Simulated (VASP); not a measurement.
Crystal: Sc2SiF2.

```xyz
5
Lattice="-1.9039 1.9039 4.9591 1.9039 -1.9039 4.9591 1.9039 1.9039 -4.9591" Properties=species:S:1:pos:R:3 pbc="T T T"
Sc    0.0000    0.0000    3.7193
Sc    0.0000    0.0000    6.1988
Si    0.0000    0.0000    0.0000
F     0.0000    1.9039    2.4795
F     1.9039    0.0000    2.4795
```

The cell was generated, and may not be a known phase.

```yaml
Program: VASP 6.6.1
Task: relaxation of cell and atoms
Functional: PBE
Potentials_or_basis: VASP PAW PBE potentials, release 64 (Sc_sv, Si, F)
Cutoff: 600 eV
k_mesh: 6 × 6 × 6
Occupations: gaussian, width 0.1 eV
Spin: no spin polarisation
```

At the start: pressure 3.0 GPa; volume 14.38 Å³/atom.

Problem. How do energy, volume and symmetry change on relaxing?

Solution. Over 10 steps the energy falls by 385.7 meV/atom and the volume is 14.42 Å³/atom (+0.3 %); space group I4/mmm (No. 139, to 0.1 Å) before and after.

Step by step:
```
step  energy change (eV)  largest force (eV/Å)  pressure (GPa)  volume (Å³)
   1              0.0000                3.1014            3.05        71.90
   2             -1.3521                1.1814            0.58        74.33
   3             -1.3657                1.6229            0.56        74.57
   4             -1.7337                1.1350           -2.61        75.53
   5             -1.8462                0.4835           -4.90        76.08
   6             -1.9088                0.1705            1.96        70.53
   7             -1.9238                0.0523           -0.32        72.13
   8             -1.9283                0.0438            0.05        72.00
   9             -1.9284                0.0419            0.11        71.98
  10             -1.9284                0.0093           -0.09        72.10
```

Final structure:
```
CELL_PARAMETERS angstrom
-1.72937 1.72937 6.02681
1.72937 -1.72937 6.02681
1.72937 1.72937 -6.02681
ATOMIC_POSITIONS crystal
Sc 0.36946 0.36946 0.00000
Sc 0.63054 0.63054 0.00000
Si 0.00000 0.00000 0.00000
F 0.75000 0.25000 0.50000
F 0.25000 0.75000 0.50000
```

Caveat: a cell axis changed by over 15 % at a fixed basis, so the end point is rough.

Time and hardware: a run of the PBE cell relaxation behind this (5 atoms in its input) took 11 min of wall time on one MPI rank of Intel Xeon 6975P-C (Granite Rapids). The command was `mpirun -np 1 vasp_std > vasp.out`. The host was shared, so the time is rough.
